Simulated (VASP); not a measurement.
# Si (P-1) in VASP: relaxation of the atoms with BLYP+D4

Aim: the relaxation of the atoms of Si with BLYP+D4.

All numbers are computed with VASP 6.6.1; they aren't measurements. Logs are shortened: lines on timing, memory, paths and dates and some standing lists are left out, and cuts for length are marked.

**1. The cell of the first run**

The typed cell holds 2 atoms: a = 3.849 Å, b = 3.849 Å, c = 3.849 Å, α = 60.00°, β = 60.00°, γ = 60.00°.

**2. Relaxation of the atoms, BLYP+D4**

Input file INCAR:

```
SYSTEM = Si
PREC     = Accurate       ! precision mode
ENCUT    = 520            ! plane-wave cutoff, eV
EDIFF    = 1E-6           ! SCF threshold, eV
ISMEAR   = 0              ! smearing method
SIGMA    = 0.01           ! smearing width, eV
LREAL    = .False.        ! projectors in reciprocal space
LASPH    = .True.         ! aspherical terms in the spheres
NELM     = 100            ! most SCF steps
ALGO     = Normal         ! electronic algorithm
ISIF     = 2              ! what is computed and relaxed
LWAVE    = .False.        ! write WAVECAR
LCHARG   = .False.        ! write CHGCAR
GGA      = B5             ! functional
ALDAX    = 1.0          
AGGAX    = 1.0          
AGGAC    = 1.0          
ALDAC    = 0.0          
IVDW     = 13             ! dispersion correction
VDW_S6   = 1.0          
VDW_S8   = 2.34076671   
VDW_A1   = 0.44488865   
VDW_A2   = 4.0933009    
IBRION   = 2              ! ionic algorithm
NSW      = 80             ! ionic steps
EDIFFG   = -0.01          ! ionic threshold
```

Input file KPOINTS:

```
regular mesh
0
Gamma
  6 6 6
  0 0 0
```

Input file POSCAR:

```
Si
1.0
    0.0000000000      2.7218511865      2.7218511865
    2.7218511865      0.0000000000      2.7218511865
    2.7218511865      2.7218511865      0.0000000000
Si
2
Direct
    0.5382500000      0.4630760000      0.5392820000
    0.7419220000      0.7228690000      0.7998800000
```

Potentials or basis: VASP PAW PBE potentials, release 64 (Si).

The run is started by

```sh
$ cat potpaw_PBE.64/Si/POTCAR > POTCAR
$ mpirun -np 1 vasp_std > vasp.out
```

OUTCAR:

```text
SYSTEM = Si
   PREC = Accurate
   ENCUT = 520
   EDIFF = 1E-6
   ISMEAR = 0
   LREAL = .False.
   LASPH = .True.
   NELM = 100
   ISIF = 2
   GGA = B5
   IVDW = 13
   IBRION = 2
   NSW = 80
   EDIFFG = -0.01

 ion  position               nearest neighbor table
   1  0.538  0.463  0.539-   2 2.28   2 2.33   2 2.33   2 2.50
   2  0.742  0.723  0.800-   1 2.28   1 2.33   1 2.33   1 2.50

  LATTYP: Found a face centered cubic cell.
 ALAT       =     5.4437023730

  Lattice vectors:

 A1 = (   0.0000000000,   2.7218511865,   2.7218511865)
 A2 = (   2.7218511865,   0.0000000000,   2.7218511865)
 A3 = (   2.7218511865,   2.7218511865,   0.0000000000)

Analysis of symmetry for initial positions (statically):
=====================================================================
 Subroutine PRICEL returns:
 Original cell was already a primitive cell.

 Routine SETGRP: Setting up the symmetry group for a
 face centered cubic supercell.

 Subroutine GETGRP returns: Found  2 space group operations
 (whereof  1 operations were pure point group operations)
 out of a pool of 48 trial point group operations.

The static configuration has the point symmetry C_1 .
 The point group associated with its full space group is S_2 .

Analysis of symmetry for dynamics (positions and initial velocities):
=====================================================================
 Subroutine PRICEL returns:
 Original cell was already a primitive cell.

 Routine SETGRP: Setting up the symmetry group for a
 face centered cubic supercell.

 Subroutine GETGRP returns: Found  2 space group operations
 (whereof  1 operations were pure point group operations)
 out of a pool of 48 trial point group operations.

The dynamic configuration has the point symmetry C_1 .
 The point group associated with its full space group is S_2 .

 Subroutine INISYM returns: Found  2 space group operations
 (whereof  1 operations are pure point group operations),
 and found     1 'primitive' translations

----------------------------------------------------------------------------------------

                                     Primitive cell

  volume of cell :      40.3295

  direct lattice vectors                    reciprocal lattice vectors
     0.000000000  2.721851186  2.721851186    -0.183698507  0.183698507  0.183698507
     2.721851186  0.000000000  2.721851186     0.183698507 -0.183698507  0.183698507
     2.721851186  2.721851186  0.000000000     0.183698507  0.183698507 -0.183698507

  length of vectors
     3.849278863  3.849278863  3.849278863     0.318175148  0.318175148  0.318175148

  position of ions in fractional coordinates (direct lattice)
     0.538250000  0.463076000  0.539282000
     0.741922000  0.722869000  0.799880000

  ion indices of the primitive-cell ions
   primitive index   ion index
                 1           1
                 2           2

----------------------------------------------------------------------------------------

 KPOINTS: regular mesh

Automatic generation of k-mesh.
 Grid dimensions read from file:
 generate k-points for:    6    6    6

 Generating k-lattice:

  Cartesian coordinates                     Fractional coordinates (reciprocal lattice)
    -0.030616418  0.030616418  0.030616418     0.166666667  0.000000000  0.000000000
     0.030616418 -0.030616418  0.030616418     0.000000000  0.166666667  0.000000000
     0.030616418  0.030616418 -0.030616418     0.000000000  0.000000000  0.166666667

  Length of vectors
     0.053029191  0.053029191  0.053029191

  Shift w.r.t. Gamma in fractional coordinates (k-lattice)
     0.000000000  0.000000000  0.000000000

 Subroutine IBZKPT returns following result:
 ===========================================

 Found    112 irreducible k-points:

 Following reciprocal coordinates:
            Coordinates               Weight
  0.000000  0.000000  0.000000      1.000000
  0.166667  0.000000  0.000000      2.000000
  0.000000  0.166667  0.000000      2.000000
  0.000000  0.000000  0.166667      2.000000
  0.166667  0.166667  0.166667      2.000000
  0.333333  0.000000  0.000000      2.000000
[... 16 lines left out ...]
  0.166667 -0.166667 -0.166667      2.000000
  0.333333  0.333333  0.166667      2.000000
 [... further k-points ...]
   k-points           NKPTS =    112   k-points in BZ     NKDIM =    112   number of bands    NBANDS=      8
   number of dos      NEDOS =    301   number of ions     NIONS =      2
   total plane-waves  NPLWV =  27000
   dimension x,y,z NGX =    30 NGY =   30 NGZ =   30
   dimension x,y,z NGXF=    60 NGYF=   60 NGZF=   60
   ions per type =               2
   NGX,Y,Z   is equivalent  to a cutoff of  12.96, 12.96, 12.96 a.u.
   NGXF,Y,Z  is equivalent  to a cutoff of  25.91, 25.91, 25.91 a.u.
 SYSTEM =  Si
   PREC   = accura    normal or accurate (medium, high low for compatibility)
   ISTART =      0    job   : 0-new  1-cont  2-samecut
   ICHARG =      2    charge: 1-file 2-atom 10-const
   ISPIN  =      1    spin polarized calculation?
   LNONCOLLINEAR =      F non collinear calculations
   LSORBIT =      F    spin-orbit coupling
   LASPH  =      T    aspherical Exc in radial PAW
   ENCUT  =  520.0 eV  38.22 Ry    6.18 a.u.   7.16  7.16  7.16*2*pi/ulx,y,z
   NELM   =    100;   NELMIN=  2; NELMDL= -5     # of ELM steps
   EDIFF  = 0.1E-05   stopping-criterion for ELM
   LREAL  =      F    real-space projection
   EDIFFG = -.1E-01   stopping-criterion for IOM
   NSW    =     80    number of steps for IOM
   IBRION =      2    ionic relax: 0-MD 1-quasi-New 2-CG
   NFREE  =      1    steps in history (QN), initial steepest desc. (CG)
   ISIF   =      2    stress and relaxation
   ISYM   =      2    0-nonsym 1-usesym 2-fastsym
   POTIM  = 0.5000    time-step for ionic-motion
   TEBEG  =    0.0;   TEEND  =   0.0 temperature during run
   PSTRESS=    0.0 pullay stress
   NELECT =       8.0000    total number of electrons
   NUPDOWN=      -1.0000    fix difference up-down
   EMIN   =  10.00;   EMAX   =-10.00  energy-range for DOS
   EFERMI =   0.00;   METHOD = LEGACY
   ISMEAR =     0;   SIGMA  =   0.01  broadening in eV -4-tet -1-fermi 0-gaus
   EFERMI_NEDOS =   21; number of points for ismear=-14 and -15
   IALGO  =     38    algorithm
   IMIX   =      4    mixing-type and parameters
     AMIX     =   0.40;   BMIX     =  1.00
     AMIX_MAG =   1.60;   BMIX_MAG =  1.00
  volume/ion in A,a.u.               =      20.16       136.08
  Fermi-wavevector in a.u.,A,eV,Ry     =   0.954766  1.804247 12.402783  0.911579
  Thomas-Fermi vector in A             =   2.083543
   LORBIT       =      0    0 simple, 1 ext, 2 COOP (PROOUT), +10 PAW based schemes
   GGA     = B5    functional components
   LHFCALC =     F    Hartree Fock is set to
   AEXX    =    0.0000 exact exchange contribution
   IVDW    =    13    specifies the selected vdW correction
   LEPSILON=     F    determine dielectric tensor
   LRPA    =     F    only Hartree local field effects (RPA)
 conjugate gradient relaxation of ions
 non-spin polarized calculation
 Gauss-broadening in eV      SIGMA  =   0.01
  energy-cutoff  :      520.00
  volume of cell :       40.33
 maximum number of plane-waves:      1106
 NGX is ok and might be reduce to    30

--------------------------------------- Ionic step        1  -------------------------------------------

 number of electron       8.0000000 magnetization

 Free energy of the ion-electron system (eV)
  ---------------------------------------------------
  ext. energy  EPLUGINS =         0.00000000
  ---------------------------------------------------
  free energy    TOTEN  =        -9.30976447 eV

  energy without entropy =       -9.30971538  energy(sigma->0) =       -9.30973993

------------------------ aborting loop because EDIFF is reached ----------------------------------------

  DFT-D4 for vdW energy calculation

  Edisp (eV):   -1.26087

  FORCE on cell =-STRESS in cart. coord.  units (eV):
  Direction    XX          YY          ZZ          XY          YZ          ZX
  --------------------------------------------------------------------------------------
  -------------------------------------------------------------------------------------
  Total       0.07091    -0.04576    -0.07269     0.80824    -0.28753     0.77064
  in kB       2.81702    -1.81781    -2.88760    32.10905   -11.42263    30.61541
  external pressure =       -0.63 kB  Pullay stress =        0.00 kB
[... 221 lines left out ...]
  energy  without entropy=      -10.7016623671  energy(sigma->0) =      -10.70166237

--------------------------------------- Ionic step        7  -------------------------------------------

 number of electron       8.0000000 magnetization

 Free energy of the ion-electron system (eV)
  ---------------------------------------------------
  ext. energy  EPLUGINS =         0.00000000
  ---------------------------------------------------
  free energy    TOTEN  =        -9.44349588 eV

  energy without entropy =       -9.44349588  energy(sigma->0) =       -9.44349588

 E-fermi :   6.1978     XC(G=0):  -8.7185

 val. band max:        6.1550835032   @ k =   0.0000   0.0000   0.0000
 cond. band min:       7.1066500383   @ k =   0.0000   0.3333   0.3333
 fundamental gap:      0.9515665351
 Fermi energy:         6.1978282470

 k-point     1 :       0.0000    0.0000    0.0000
  band No.  band energies     occupation
      1      -5.6700      2.00000
      2       6.1547      2.00000
      3       6.1550      2.00000
      4       6.1551      2.00000
      5       8.8537      0.00000
      6       8.8537      0.00000
      7       8.8539      0.00000
      8       9.3981      0.00000
[... 243 lines left out ...]
 k-point    24 :       0.3333    0.3333    0.1667
  band No.  band energies     occupation
      1      -4.3927      2.00000
      2       1.7703      2.00000
      3       4.2366      2.00000
      4       4.4772      2.00000
      5       8.2936      0.00000
      6      10.3264      0.00000
      7      10.8304      0.00000
      8      11.3282      0.00000

 [... further k-points ...]

------------------------ aborting loop because EDIFF is reached ----------------------------------------

  DFT-D4 for vdW energy calculation

  Edisp (eV):   -1.25817

  FORCE on cell =-STRESS in cart. coord.  units (eV):
  Direction    XX          YY          ZZ          XY          YZ          ZX
  --------------------------------------------------------------------------------------
  -------------------------------------------------------------------------------------
  Total      -0.20189    -0.20189    -0.20188     0.00094     0.00012     0.00094
  in kB      -8.02040    -8.02062    -8.02021     0.03753     0.00484     0.03737
  external pressure =       -8.02 kB  Pullay stress =        0.00 kB
[... 17 lines left out ...]
  FREE ENERGIE OF THE ION-ELECTRON SYSTEM (eV)
  ---------------------------------------------------
  free  energy   TOTEN  =       -10.7016671752 eV

  energy  without entropy=      -10.7016671752  energy(sigma->0) =      -10.70166718

 reached required accuracy - stopping structural energy minimisation
```

Wall time 97 s (1 thread of Intel Xeon Platinum 8488C (Sapphire Rapids), shared host); peak memory 0.17 GiB.

What came out:

| Item | Value |
| --- | --- |
| Free energy | -10.7017 eV |
| Energy gained by relaxing | 65.5 meV/atom |
| Ionic steps | 7 |
| Pressure after relaxing | -0.8 GPa |
| Band gap on the k mesh | 0.95 eV (least direct gap 2.70 eV) |
| Dispersion energy per atom | -0.629 eV |

Step by step:
| step | energy change (eV) | largest force (eV/Å) | pressure (GPa) |
| --- | --- | --- | --- |
| 1 | 0.0000 | 1.5836 | -0.06 |
| 2 | -0.1284 | 0.2661 | -0.79 |
| 3 | -0.1285 | 0.2621 | -0.79 |
| 4 | -0.1307 | 0.0979 | -0.80 |
| 5 | -0.1309 | 0.0482 | -0.80 |
| 6 | -0.1310 | 0.0111 | -0.80 |
| 7 | -0.1310 | 0.0002 | -0.80 |

Final structure:
```xyz
2
Lattice="0.0000 2.7219 2.7219 2.7219 0.0000 2.7219 2.7219 2.7219 0.0000" Properties=species:S:1:pos:R:3 pbc="T T T"
Si    2.7560    2.8843    2.6757
Si    4.1169    4.2452    4.0367
```

Levels at points of the mesh, in eV from the valence-band top:
```
           k point  band 2  band 3  band 4  band 5  band 6  band 7
(0.00, 0.00, 0.00)    0.00    0.00    0.00    2.70    2.70    2.70
(0.50, 0.00, 0.00)   -6.83   -1.17   -1.17    1.61    3.53    3.53
(0.00, 0.50, 0.00)   -6.83   -1.17   -1.17    1.61    3.53    3.53
(0.00, 0.00, 0.50)   -6.83   -1.17   -1.17    1.61    3.53    3.53
(0.50, 0.50, 0.50)   -6.83   -1.17   -1.17    1.61    3.53    3.53
(0.50, 0.50, 0.00)   -7.75   -2.76   -2.76    0.96    0.96   10.10
(0.00, 0.50, 0.50)   -7.75   -2.76   -2.76    0.96    0.96   10.10
(0.50, 0.00, 0.50)   -7.75   -2.76   -2.76    0.96    0.96   10.10
```

Caveat: the PAW data sets were made with another functional, which shifts forces and pressure a little.
